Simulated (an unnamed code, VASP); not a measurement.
Two plane-wave programs on Ta4N3

```
Ta N
1.0
    -2.17857    2.17857    4.27268
     2.17857   -2.17857    4.27268
     2.17857    2.17857   -4.27268
Ta N
4 3
Cartesian
  2.1786 0.0000 -0.6000
  0.0000 0.0000 2.2282
  0.0000 2.1786 0.0000
  0.0000 0.0000 6.3171
  0.0000 2.1786 2.1363
  0.0000 0.0000 0.0000
  2.1786 0.0000 2.1363
```

Alike in both runs: task single point; functional PBEsol; k mesh 12 × 12 × 12; occupations gaussian, width 0.15 eV; no spin polarisation.

```csv
,VASP,unnamed code
version,VASP 6.6.1,unnamed code
potentials or method,"VASP PAW PBE potentials, release 64 (Ta_pv, N)","scalar-relativistic, plane waves, PAW"
plane-wave cutoff (eV),520,420
valence electrons in the cell,59,67
```

The unnamed code gave:

* gap on the k mesh at the Fermi level (eV): none
* rms of the force components (eV/Å): 8.712

**Question.** What did VASP give for the same quantities?

**Answer.** gap on the k mesh at the Fermi level (eV): none; rms of the force components (eV/Å): 9.244.

VASP's potentials were made for PBE, not for PBEsol. Atom by atom the forces differ by 0.538 eV/Å (rms over components). A gap of «none» marks a metal or a gap that the smearing closes. VASP's potentials hold 59 valence electrons a cell and the unnamed code's 67, so a difference there can come from the potentials and not from the codes.

Neither program's run includes spin-orbit coupling.

Time and hardware:

- unnamed code: 81 s of wall time on 2 threads of an Intel Xeon at 2.5 GHz (Skylake/Cascade Lake), started by `dft run input.yaml --threads 2 --pin off --max-ram 5120MiB --backend cpu --events-out ev --progress --plain --runs-dir out`.

Each run was timed once on a host shared with other jobs, which can slow it. A run may also have computed things that aren't shown. The unnamed code was a development build. These times show the scale of the cost.
